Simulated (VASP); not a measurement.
# Rh (Fm-3m) in VASP: further runs

Rh is run at these levels: PBE; tasks: relaxation of cell and atoms, single point.

All numbers are computed with VASP 6.6.1; they aren't measurements. Logs are shortened: lines on timing, memory, paths and dates and some standing lists are left out, and cuts for length are marked.

## Step 1: The cell of the first run

It takes space group Fm-3m (No. 225, cubic). Conventional cell: a = 3.836 Å, b = 3.836 Å, c = 3.836 Å, α = 90.00°, β = 90.00°, γ = 90.00°. Rh (site symmetry m-3m) has 12 Rh at 2.71 Å within 3.6 Å.

## Step 2: Relaxation of cell and atoms, PBE

Contents of INCAR:

```
SYSTEM = Rh
PREC     = Accurate       ! precision mode
ENCUT    = 500            ! plane-wave cutoff, eV
EDIFF    = 1E-7           ! SCF threshold, eV
ISMEAR   = 1              ! smearing method
SIGMA    = 0.2            ! smearing width, eV
LREAL    = .FALSE.        ! projectors in reciprocal space
LASPH    = .TRUE.         ! aspherical terms in the spheres
NELM     = 120            ! most SCF steps
ALGO     = Normal         ! electronic algorithm
ISIF     = 3              ! what is computed and relaxed
LWAVE    = .FALSE.        ! write WAVECAR
LCHARG   = .FALSE.        ! write CHGCAR
GGA      = PE             ! functional
IBRION   = 2              ! ionic algorithm
NSW      = 100            ! ionic steps
EDIFFG   = -0.002         ! ionic threshold
GGA_COMPAT= .FALSE.      
NELMIN   = 4
```

Contents of KPOINTS:

```
Automatic mesh
0
G
  18 18 18
  0 0 0
```

Contents of POSCAR:

```
Rh
1.0
    0.0000000000      1.9178870362      1.9178870362
    1.9178870362      0.0000000000      1.9178870362
    1.9178870362      1.9178870362      0.0000000000
Rh
1
Direct
    0.0000000000      0.0000000000      0.0000000000
```

Potentials or basis: VASP PAW PBE potentials, release 64 (Rh_pv).

The run is started by

```console
$ cat potpaw_PBE.64/Rh_pv/POTCAR > POTCAR
$ mpirun -np 1 vasp_std > vasp.out
```

OUTCAR:

```text
SYSTEM = Rh
   PREC = Accurate
   ENCUT = 500
   EDIFF = 1E-7
   ISMEAR = 1
   LREAL = .FALSE.
   LASPH = .TRUE.
   NELM = 120
   ISIF = 3
   GGA = PE
   IBRION = 2
   NSW = 100
   EDIFFG = -0.002
   NELMIN = 4

 ion  position               nearest neighbor table
   1  0.000  0.000  0.000-

  LATTYP: Found a face centered cubic cell.
 ALAT       =     3.8357740724

  Lattice vectors:

 A1 = (   0.0000000000,   1.9178870362,   1.9178870362)
 A2 = (   1.9178870362,   0.0000000000,   1.9178870362)
 A3 = (   1.9178870362,   1.9178870362,   0.0000000000)

Analysis of symmetry for initial positions (statically):
=====================================================================
 Subroutine PRICEL returns:
 Original cell was already a primitive cell.

 Routine SETGRP: Setting up the symmetry group for a
 face centered cubic supercell.

 Subroutine GETGRP returns: Found 48 space group operations
 (whereof 48 operations were pure point group operations)
 out of a pool of 48 trial point group operations.

The static configuration has the point symmetry O_h .

Analysis of symmetry for dynamics (positions and initial velocities):
=====================================================================
 Subroutine PRICEL returns:
 Original cell was already a primitive cell.

 Routine SETGRP: Setting up the symmetry group for a
 face centered cubic supercell.

 Subroutine GETGRP returns: Found 48 space group operations
 (whereof 48 operations were pure point group operations)
 out of a pool of 48 trial point group operations.

The dynamic configuration has the point symmetry O_h .

 Subroutine INISYM returns: Found 48 space group operations
 (whereof 48 operations are pure point group operations),
 and found     1 'primitive' translations

----------------------------------------------------------------------------------------

                                     Primitive cell

  volume of cell :      14.1091

  direct lattice vectors                    reciprocal lattice vectors
     0.000000000  1.917887036  1.917887036    -0.260703571  0.260703571  0.260703571
     1.917887036  0.000000000  1.917887036     0.260703571 -0.260703571  0.260703571
     1.917887036  1.917887036  0.000000000     0.260703571  0.260703571 -0.260703571

  length of vectors
     2.712301858  2.712301858  2.712301858     0.451551831  0.451551831  0.451551831

  position of ions in fractional coordinates (direct lattice)
     0.000000000  0.000000000  0.000000000

  ion indices of the primitive-cell ions
   primitive index   ion index
                 1           1

----------------------------------------------------------------------------------------

 KPOINTS: Automatic mesh

Automatic generation of k-mesh.
 Grid dimensions read from file:
 generate k-points for:   18   18   18

 Generating k-lattice:

  Cartesian coordinates                     Fractional coordinates (reciprocal lattice)
    -0.014483532  0.014483532  0.014483532     0.055555556  0.000000000  0.000000000
     0.014483532 -0.014483532  0.014483532     0.000000000  0.055555556  0.000000000
     0.014483532  0.014483532 -0.014483532     0.000000000  0.000000000  0.055555556

  Length of vectors
     0.025086213  0.025086213  0.025086213

  Shift w.r.t. Gamma in fractional coordinates (k-lattice)
     0.000000000  0.000000000  0.000000000

 Subroutine IBZKPT returns following result:
 ===========================================

 Found    195 irreducible k-points:

 Following reciprocal coordinates:
            Coordinates               Weight
  0.000000  0.000000  0.000000      1.000000
  0.055556  0.000000  0.000000      8.000000
  0.111111  0.000000  0.000000      8.000000
  0.166667  0.000000  0.000000      8.000000
  0.222222  0.000000  0.000000      8.000000
  0.277778  0.000000  0.000000      8.000000
[... 16 lines left out ...]
 -0.277778  0.055556  0.000000     24.000000
 -0.222222  0.055556  0.000000     24.000000
 [... further k-points ...]
   k-points           NKPTS =    195   k-points in BZ     NKDIM =    195   number of bands    NBANDS=     11
   number of dos      NEDOS =    301   number of ions     NIONS =      1
   total plane-waves  NPLWV =   8000
   dimension x,y,z NGX =    20 NGY =   20 NGZ =   20
   dimension x,y,z NGXF=    40 NGYF=   40 NGZF=   40
   ions per type =               1
   NGX,Y,Z   is equivalent  to a cutoff of  12.26, 12.26, 12.26 a.u.
   NGXF,Y,Z  is equivalent  to a cutoff of  24.52, 24.52, 24.52 a.u.
 SYSTEM =  Rh
   PREC   = accura    normal or accurate (medium, high low for compatibility)
   ISTART =      0    job   : 0-new  1-cont  2-samecut
   ICHARG =      2    charge: 1-file 2-atom 10-const
   ISPIN  =      1    spin polarized calculation?
   LNONCOLLINEAR =      F non collinear calculations
   LSORBIT =      F    spin-orbit coupling
   LASPH  =      T    aspherical Exc in radial PAW
   ENCUT  =  500.0 eV  36.75 Ry    6.06 a.u.   4.95  4.95  4.95*2*pi/ulx,y,z
   NELM   =    120;   NELMIN=  4; NELMDL= -5     # of ELM steps
   EDIFF  = 0.1E-06   stopping-criterion for ELM
   LREAL  =      F    real-space projection
   EDIFFG = -.2E-02   stopping-criterion for IOM
   NSW    =    100    number of steps for IOM
   IBRION =      2    ionic relax: 0-MD 1-quasi-New 2-CG
   NFREE  =      1    steps in history (QN), initial steepest desc. (CG)
   ISIF   =      3    stress and relaxation
   ISYM   =      2    0-nonsym 1-usesym 2-fastsym
   POTIM  = 0.5000    time-step for ionic-motion
   TEBEG  =    0.0;   TEEND  =   0.0 temperature during run
   PSTRESS=    0.0 pullay stress
   NELECT =      15.0000    total number of electrons
   NUPDOWN=      -1.0000    fix difference up-down
   EMIN   =  10.00;   EMAX   =-10.00  energy-range for DOS
   EFERMI =   0.00;   METHOD = LEGACY
   ISMEAR =     1;   SIGMA  =   0.20  broadening in eV -4-tet -1-fermi 0-gaus
   EFERMI_NEDOS =   21; number of points for ismear=-14 and -15
   IALGO  =     38    algorithm
   IMIX   =      4    mixing-type and parameters
     AMIX     =   0.40;   BMIX     =  1.00
     AMIX_MAG =   1.60;   BMIX_MAG =  1.00
  volume/ion in A,a.u.               =      14.11        95.21
  Fermi-wavevector in a.u.,A,eV,Ry     =   1.670856  3.157459 37.984175  2.791758
  Thomas-Fermi vector in A             =   2.756280
   LORBIT       =      0    0 simple, 1 ext, 2 COOP (PROOUT), +10 PAW based schemes
   GGA     = PE    functional components
   LHFCALC =     F    Hartree Fock is set to
   AEXX    =    0.0000 exact exchange contribution
   IVDW    =     0    specifies the selected vdW correction
   LEPSILON=     F    determine dielectric tensor
   LRPA    =     F    only Hartree local field effects (RPA)
 conjugate gradient relaxation of ions
 non-spin polarized calculation
 Methfessel and Paxton  Order N= 1 SIGMA  =   0.20
  energy-cutoff  :      500.00
  volume of cell :       14.11
 maximum number of plane-waves:       369
   NGX =  9   NGY =  9   NGZ =  9

--------------------------------------- Ionic step        1  -------------------------------------------

 number of electron      15.0000002 magnetization

 Free energy of the ion-electron system (eV)
  ---------------------------------------------------
  ext. energy  EPLUGINS =         0.00000000
  ---------------------------------------------------
  free energy    TOTEN  =        -7.25808248 eV

  energy without entropy =       -7.25850706  energy(sigma->0) =       -7.25822401

------------------------ aborting loop because EDIFF is reached ----------------------------------------

  FORCE on cell =-STRESS in cart. coord.  units (eV):
  Direction    XX          YY          ZZ          XY          YZ          ZX
  --------------------------------------------------------------------------------------
  -------------------------------------------------------------------------------------
  Total       -0.1014088     -0.1014088     -0.1014088      0.0000000      0.0000000      0.0000000
  in kB      -11.5156155    -11.5156155    -11.5156155      0.0000000      0.0000000      0.0000000
  external PRESSURE =     -11.5156155 kB  Pullay stress =       0.0000000 kB
[... 55 lines left out ...]
  energy  without entropy=       -7.2574491653  energy(sigma->0) =       -7.25724802

--------------------------------------- Ionic step        3  -------------------------------------------

 number of electron      15.0000003 magnetization

 Free energy of the ion-electron system (eV)
  ---------------------------------------------------
  ext. energy  EPLUGINS =         0.00000000
  ---------------------------------------------------
  free energy    TOTEN  =        -7.25831725 eV

  energy without entropy =       -7.25870296  energy(sigma->0) =       -7.25844582

 E-fermi :  11.5198     XC(G=0): -13.8955

 val. band max:       11.5182743445   @ k =   0.5000   0.3889   0.0556
 cond. band min:      11.5261420585   @ k =  -0.4444   0.3333   0.1667
 fundamental gap:      0.0078677140
 Fermi energy:        11.5198316174

 k-point     1 :       0.0000    0.0000    0.0000
  band No.  band energies     occupation
      1     -34.8328      2.00000
      2     -34.8328      2.00000
      3     -34.8328      2.00000
      4       3.7144      2.00000
      5       8.5355      2.00000
      6       8.5355      2.00000
      7       8.5355      2.00000
      8      10.5512      2.00000
      9      10.5512      2.00000
     10      27.5260      0.00000
     11      32.0977      0.00000
[... 309 lines left out ...]
 k-point    24 :      -0.2222    0.0556    0.0000
  band No.  band energies     occupation
      1     -35.1606      2.00000
      2     -34.8999      2.00000
      3     -34.8704      2.00000
      4       5.5235      2.00000
      5       8.2023      2.00000
      6       8.9151      2.00000
      7       8.9661      2.00000
      8      10.3693      2.00000
      9      11.0264      2.00268
     10      26.8254      0.00000
     11      29.1363      0.00000

 [... further k-points ...]
[... 5 lines left out ...]
  --------------------------------------------------------------------------------------
  -------------------------------------------------------------------------------------
  Total        0.0005503      0.0005503      0.0005503      0.0000000     -0.0000000      0.0000000
  in kB        0.0627753      0.0627753      0.0627753      0.0000000     -0.0000000      0.0000000
  external PRESSURE =       0.0627753 kB  Pullay stress =       0.0000000 kB
[... 16 lines left out ...]
  FREE ENERGIE OF THE ION-ELECTRON SYSTEM (eV)
  ---------------------------------------------------
  free  energy   TOTEN  =        -7.2583172531 eV

  energy  without entropy=       -7.2587029570  energy(sigma->0) =       -7.25844582

 reached required accuracy - stopping structural energy minimisation
```

It took 46 s on 1 thread of Intel Xeon (Emerald Rapids), shared host; peak memory 0.15 GiB.

What came out:

| Quantity | Value |
| --- | --- |
| Free energy | -7.2583 eV |
| Relaxed volume | 14.04 Å³/atom |
| Relaxed cell | a = 2.708 Å, b = 2.708 Å, c = 2.708 Å, α = 60.00°, β = 60.00°, γ = 60.00° |
| Space group after relaxing (to 0.1 Å) | Fm-3m (No. 225) |
| Energy gained by relaxing | 0.2 meV/atom |
| Ionic steps | 3 |
| Pressure after relaxing | 0.0 GPa |
| Band gap on the k mesh | zero (an odd number of electrons rules out a gap without spin polarisation) |

Step by step:
| step | energy change (eV) | largest force (eV/Å) | pressure (GPa) | volume (Å³) |
| --- | --- | --- | --- | --- |
| 1 | 0.0000 | 0.0000 | -1.15 | 14.11 |
| 2 | 0.0009 | 0.0000 | 2.68 | 13.90 |
| 3 | -0.0002 | 0.0000 | 0.01 | 14.04 |

Final structure:
```
Rh
1.0
     0.00000    1.91497    1.91497
     1.91497    0.00000    1.91497
     1.91497    1.91497    0.00000
Rh
1
Direct
  0.00000 0.00000 0.00000
```

## Step 3: Single point, PBE (14.46 Å³/atom)

This run uses another cell than the first one, of 14.46 Å³/atom.

Contents of INCAR:

```
ALGO = Normal
EDIFF = 1E-6
ENCUT = 500
GGA = PE
GGA_COMPAT = False
ISIF = 2
ISMEAR = 1
LASPH = True
LCHARG = False
LREAL = False
LWAVE = False
NBANDS = 14
NELM = 120
PREC = Accurate
SIGMA = 0.2
```

Contents of KPOINTS:

```
k-points
0
Gamma
  18 18 18
```

Contents of POSCAR:

```
Rh
1.0
    0.0000000000      1.9337548750      1.9337548750
    1.9337548750      0.0000000000      1.9337548750
    1.9337548750      1.9337548750      0.0000000000
Rh
1
Direct
    0.0000000000      0.0000000000      0.0000000000
```

Potentials or basis: VASP PAW PBE potentials, release 64 (Rh_pv).

The run is started by

```console
$ cat potpaw_PBE.64/Rh_pv/POTCAR > POTCAR
$ mpirun -np 1 vasp_std > vasp.out
```

OUTCAR:

```text
EDIFF = 1E-6
   ENCUT = 500
   GGA = PE
   ISIF = 2
   ISMEAR = 1
   LASPH = True
   LREAL = False
   NELM = 120
   PREC = Accurate

 ion  position               nearest neighbor table
   1  0.000  0.000  0.000-

  LATTYP: Found a face centered cubic cell.
 ALAT       =     3.8675097500

  Lattice vectors:

 A1 = (   0.0000000000,   1.9337548750,   1.9337548750)
 A2 = (   1.9337548750,   0.0000000000,   1.9337548750)
 A3 = (   1.9337548750,   1.9337548750,   0.0000000000)

Analysis of symmetry for initial positions (statically):
=====================================================================
 Subroutine PRICEL returns:
 Original cell was already a primitive cell.

 Routine SETGRP: Setting up the symmetry group for a
 face centered cubic supercell.

 Subroutine GETGRP returns: Found 48 space group operations
 (whereof 48 operations were pure point group operations)
 out of a pool of 48 trial point group operations.

The static configuration has the point symmetry O_h .

Analysis of symmetry for dynamics (positions and initial velocities):
=====================================================================
 Subroutine PRICEL returns:
[... 161 lines left out ...]

 k-point     1 :       0.0000    0.0000    0.0000
  band No.  band energies     occupation
      1     -35.3008      2.00000
      2     -35.3008      2.00000
      3     -35.3008      2.00000
      4       3.4091      2.00000
      5       8.1496      2.00000
      6       8.1496      2.00000
      7       8.1496      2.00000
      8      10.0735      2.00000
      9      10.0735      2.00000
     10      27.0174      0.00000
     11      31.6670      0.00000
     12      32.1937      0.00000
     13      32.1937      0.00000
     14      32.1937      0.00000
[... 377 lines left out ...]
      1     -35.5962      2.00000
      2     -35.3616      2.00000
      3     -35.3350      2.00000
      4       5.1892      2.00000
      5       7.8258      2.00000
      6       8.5142      2.00000
      7       8.5634      2.00000
      8       9.9046      2.00000
      9      10.5295      2.00437
     10      26.0805      0.00000
     11      28.5080      0.00000
     12      31.6664      0.00000
     13      33.2993      0.00000
     14      35.2022      0.00000

 [... further k-points ...]
[... 5 lines left out ...]
  --------------------------------------------------------------------------------------
  -------------------------------------------------------------------------------------
  Total       -0.6307992     -0.6307992     -0.6307992      0.0000000     -0.0000000      0.0000000
  in kB      -69.8823454    -69.8823454    -69.8823454      0.0000000     -0.0000000      0.0000000
  external PRESSURE =     -69.8823454 kB  Pullay stress =       0.0000000 kB

 VOLUME and BASIS-vectors are now :
 -----------------------------------------------------------------------------
  energy-cutoff  :      500.00
  volume of cell :       14.46
      direct lattice vectors                 reciprocal lattice vectors
     0.000000000  1.933754875  1.933754875    -0.258564313  0.258564313  0.258564313
     1.933754875  0.000000000  1.933754875     0.258564313 -0.258564313  0.258564313
     1.933754875  1.933754875  0.000000000     0.258564313  0.258564313 -0.258564313

 POSITION                                       TOTAL-FORCE (eV/Angst)
 -----------------------------------------------------------------------------------
      0.00000      0.00000      0.00000         0.000000      0.000000      0.000000
 -----------------------------------------------------------------------------------
    total drift:                                0.000000      0.000000      0.000000

  FREE ENERGIE OF THE ION-ELECTRON SYSTEM (eV)
  ---------------------------------------------------
  free  energy   TOTEN  =        -7.2490567587 eV

  energy  without entropy=       -7.2497018488  energy(sigma->0) =       -7.24927179
```

stdout:

```text
POSCAR found type information on POSCAR Rh
 POSCAR found :  1 types and       1 ions
 scaLAPACK will be used
 LDA part: xc-table for (Slater+PW92), standard interpolation
 POSCAR, INCAR and KPOINTS ok, starting setup
 FFT: planning ... GRIDC
 FFT: planning ... GRID_SOFT
 FFT: planning ... GRID
 WAVECAR not read
 entering main loop
```

Run time: 22 s. Hardware: 1 thread of Intel Xeon 8481C, shared host; peak memory 0.15 GiB.

Results:

| Quantity | Value |
| --- | --- |
| Free energy | -7.2491 eV |
| Pressure | -7.0 GPa |
| Band gap on the k mesh | zero (an odd number of electrons rules out a gap without spin polarisation) |

Caveat: the cell stands under tension.
